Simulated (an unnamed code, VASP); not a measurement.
# Cd: VASP beside the unnamed code

```xyz
2
Lattice="2.9585 0.0000 0.0000 -1.4792 2.5621 0.0000 0.0000 0.0000 5.8859" Properties=species:S:1:pos:R:3 pbc="T T T"
Cd    0.0000    1.7081    1.4715
Cd    1.4792    0.8540    4.4144
```

Alike in both runs: task electric field gradients; functional PBEsol; k mesh 14 × 14 × 6; occupations fermi-dirac, width 0.03 eV; no spin polarisation.

|  | VASP | unnamed code |
| --- | --- | --- |
| version | VASP 6.6.1 | unnamed code |
| potentials or method | VASP PAW PBE potentials, release 64 (Cd), cutoff 520 eV | all-electron PAW with datasets made for the crystal, scalar-relativistic |

|  | VASP | unnamed code | unnamed code less VASP |
| --- | --- | --- | --- |
| pressure (GPa) | -1.9 | -2.2 | -0.33 |
| traceless stress, the component that is largest in VASP (GPa) | -0.13 | 0.03 | +0.159 |
| size of Vzz on the site where it differs most (V/Å²) | 100.7 | 94.3 | -6.40 |

VASP's potentials were made for PBE, not for PBEsol. The unnamed code ran all-electron here, and VASP with PAW potentials.

How long it took:

|  | VASP | unnamed code |
| --- | --- | --- |
| wall time | not given | 14 s |
| run on | 1 core | 1 thread |
| processor | Intel Xeon 6975P-C (Granite Rapids) | Arm Neoverse V1 |
| launch command | `mpirun -np 1 vasp_std > vasp.out` | `dft run input.yaml --threads 1 --pin off --max-ram 2048MiB --backend cpu --events-out ev --progress --plain --runs-dir out` |

Each run was timed once on a shared host, so it is rough. A time includes anything else that the run computed. The unnamed code was a development build. These times show the scale of the cost.
